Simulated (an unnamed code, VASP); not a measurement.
**Two plane-wave programs on ZnC**

```
Zn C
1.0
     2.69049    0.00000    0.00000
     0.00000    3.85807    0.00000
     0.00000    0.00000    5.87619
Zn C
2 2
Direct
  0.00000 0.50000 0.42437
  0.50000 0.00000 0.57563
  0.00000 0.50000 0.72066
  0.50000 0.00000 0.27934
```

Alike in both runs: task relaxation of cell and atoms; functional PBE; k mesh 6 × 4 × 4; occupations gaussian, width 0.1 eV; no spin polarisation.

```csv
,VASP,unnamed code
version,VASP 6.6.1,unnamed code
potentials or method,"VASP PAW PBE potentials, release 64 (Zn, C), cutoff 600 eV","scalar-relativistic, plane waves, PAW"
valence electrons in the cell,32,32
```

```tsv
	VASP	unnamed code	unnamed code less VASP
gap on the k mesh at the Fermi level, each at its own relaxed structure (eV)	none	none	-
relaxed volume (Å³/atom)	10.69	10.62	-0.072
relaxed length of the cell vector where the two differ most in proportion (Å)	3.132	3.121	-0.0110
```

A gap of «none» marks a metal or a gap that the smearing closes.

The k mesh is coarse, so the values compare programs but aren't converged. Noted on VASP's run: the volume moved by over 15 %.

Time and hardware:

|  | VASP | unnamed code |
| --- | --- | --- |
| wall time | not given | 65 s |
| run on | 1 core | 1 thread |
| processor | virtual AMD Turin | Arm Neoverse V1 |
| launch command | `mpirun -np 1 vasp_std > vasp.out` | `dft run input.yaml --threads 1 --pin off --max-ram 2560MiB --backend cpu --events-out ev --progress --plain --runs-dir out` |

Each time is that of a single run on a host shared with other jobs, which can slow it. The unnamed code's time covers its whole relaxation, of 18 steps. The unnamed code was a development build. These times show the scale of the cost.
